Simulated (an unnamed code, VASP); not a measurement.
**GeCl2: VASP beside the unnamed code**

Contents of INCAR:

```
SYSTEM = GeCl2
PREC     = Accurate       ! precision mode
ENCUT    = 520            ! plane-wave cutoff, eV
EDIFF    = 1E-6           ! SCF threshold, eV
ISMEAR   = 0              ! smearing method
SIGMA    = 0.02           ! smearing width, eV
LREAL    = .False.        ! projectors in reciprocal space
LASPH    = .True.         ! aspherical terms in the spheres
NELM     = 80             ! most SCF steps
ALGO     = Normal         ! electronic algorithm
ISIF     = 2              ! what is computed and relaxed
LWAVE    = .False.        ! write WAVECAR
LCHARG   = .False.        ! write CHGCAR
GGA      = PE             ! functional
NBANDS   = 21             ! bands
```

Contents of KPOINTS:

```
Automatic mesh
0
Gamma
  6 6 6
  0 0 0
```

Contents of POSCAR:

```
GeCl2
1.0
    0.0000000000      3.4164554387      3.4164554387
    3.4164554387      0.0000000000      3.4164554387
    3.4164554387      3.4164554387      0.0000000000
Ge Cl
1 2
Direct
    0.0000000000      0.0000000000      0.0000000000
    0.2500000000      0.2500000000      0.2500000000
    0.7500000000      0.7500000000      0.7500000000
```

Input for the unnamed code:

```yaml
crystal:
  lattice:
    - [0.0, 3.4164554387, 3.4164554387]
    - [3.4164554387, 0.0, 3.4164554387]
    - [3.4164554387, 3.4164554387, 0.0]
  atoms:
    - { symbol: Ge, position: [0.0, 0.0, 0.0] }
    - { symbol: Cl, position: [0.25, 0.25, 0.25] }
    - { symbol: Cl, position: [0.75, 0.75, 0.75] }
basis:
  ecutwfc: 420
kpoints:
  mp_grid: { grid: [6, 6, 6] }
hamiltonian:
  xc: pbe
scf:
  occupations: { method: gaussian, width: 0.02 }
output:
  forces: true
  stress: true
  eigenvalues: true
```

Alike in both runs: task single point; functional PBE; k mesh 6 × 6 × 6; occupations gaussian, width 0.02 eV; no spin polarisation.

|  | VASP | unnamed code |
| --- | --- | --- |
| version | VASP 6.6.1 | unnamed code |
| potentials or method | VASP PAW PBE potentials, release 64 (Ge_d, Cl) | scalar-relativistic, plane waves, PAW |
| plane-wave cutoff (eV) | 520 | 420 |
| valence electrons in the cell | 28 | 28 |

The unnamed code gave:

- gap on the k mesh at the Fermi level (eV): 2.69
- least direct gap on the mesh (eV): 2.81
- pressure (GPa): -3.4

Question: Which values does VASP return?

Answer: gap on the k mesh at the Fermi level (eV): 2.69; least direct gap on the mesh (eV): 2.81; pressure (GPa): -3.5.

How long it took:

- unnamed code: 0.69 s of wall time on 1 thread of an AMD EPYC 9R45 (Zen 5), started by `dft run input.yaml --threads 1 --pin off --max-ram 2048MiB --backend cpu --events-out ev --progress --plain --runs-dir out`.

Each time is that of a single run on a shared host, so it is rough. A run may also have computed things that aren't shown. The unnamed code was a development build.
